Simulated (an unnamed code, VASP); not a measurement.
## Two plane-wave programs on C

The input INCAR:

```
SYSTEM = C
ALGO = Normal
EDIFF = 1E-6
ENCUT = 520
GGA = CA
ISIF = 2
ISMEAR = 0
LASPH = .True.
LCHARG = .False.
LREAL = .False.
LWAVE = .False.
NBANDS = 26
NELM = 100
PREC = Accurate
SIGMA = 0.03
```

File KPOINTS:

```
k-points
0
Gamma
  10 10 10
  0 0 0
```

POSCAR

```
C
1.0
    0.0232400096     -4.2617341177     -0.0077663353
   -2.4371239191     -2.1236050870     -3.3670103298
    2.4710830836     -2.1504564960     -3.3748128278
C
8
Direct
    0.8215150111      0.4965334406      0.5035079244
    0.8244301147      0.0024987414      0.9945263834
    0.3427735375      0.7551544517      0.2462611669
    0.3362913613      0.2530678505      0.7580720278
    0.1619051263      0.4964534470      0.5048731060
    0.1567652347      0.0041092543      1.0020804830
    0.6790396254      0.7465077036      0.2445184023
    0.6772799889      0.2456751108      0.7461605062
```

Input for the unnamed code:

```yaml
crystal:
  lattice:
    - [0.0232400096, -4.2617341177, -0.0077663353]
    - [-2.4371239191, -2.123605087, -3.3670103298]
    - [2.4710830836, -2.150456496, -3.3748128278]
  atoms:
    - { symbol: C, position: [0.8215150111, 0.4965334406, 0.5035079244] }
    - { symbol: C, position: [0.8244301147, 0.0024987414, 0.9945263834] }
    - { symbol: C, position: [0.3427735375, 0.7551544517, 0.2462611669] }
    - { symbol: C, position: [0.3362913613, 0.2530678505, 0.7580720278] }
    - { symbol: C, position: [0.1619051263, 0.496453447, 0.504873106] }
    - { symbol: C, position: [0.1567652347, 0.0041092543, 1.002080483] }
    - { symbol: C, position: [0.6790396254, 0.7465077036, 0.2445184023] }
    - { symbol: C, position: [0.6772799889, 0.2456751108, 0.7461605062] }
basis:
  ecutwfc: 420
kpoints:
  mp_grid: { grid: [10, 10, 10] }
hamiltonian:
  xc: lda
scf:
  occupations: { method: gaussian, width: 0.03 }
output:
  forces: true
  stress: true
  eigenvalues: true
```

Change from the starting cell: all atoms moved at random (sigma 0.03 Å a component), cell strained at random (sigma 0.01).

Alike in both runs: task single point; functional LDA; k mesh 10 × 10 × 10; occupations gaussian, width 0.03 eV; no spin polarisation.

|  | VASP | unnamed code |
| --- | --- | --- |
| version | VASP 6.6.1 | unnamed code |
| potentials or method | VASP PAW LDA potentials, release 64 (C) | scalar-relativistic, plane waves, PAW |
| plane-wave cutoff (eV) | 520 | 420 |
| valence electrons in the cell | 32 | 32 |

The unnamed code gave:

| Item | Value |
| --- | --- |
| gap on the k mesh at the Fermi level (eV) | none |
| pressure (GPa) | -3.2 |
| traceless stress, the component that is largest in VASP (GPa) | -5.41 |
| rms of the force components (eV/Å) | 1.762 |

Question: What did VASP give for the same quantities?

Answer: gap on the k mesh at the Fermi level (eV): none; pressure (GPa): -2.4; traceless stress, the component that is largest in VASP (GPa): -4.96; rms of the force components (eV/Å): 1.757.

LDA's correlation is that of Perdew and Zunger in VASP and of Perdew and Wang (1992) in the unnamed code. Atom by atom the forces differ by 0.006 eV/Å (rms over components). A gap of «none» marks a metal or a gap that the smearing closes.

Cost of the runs:

- unnamed code: 45 s of wall time on 2 threads of an Intel Xeon at 2.7 GHz, started by `dft run input.yaml --threads 2 --pin off --max-ram 5120MiB --backend cpu --events-out ev --progress --plain --runs-dir out`.

Each time is that of a single run on a shared host, so it is rough. A run may also have computed things that aren't shown. The unnamed code was a development build.
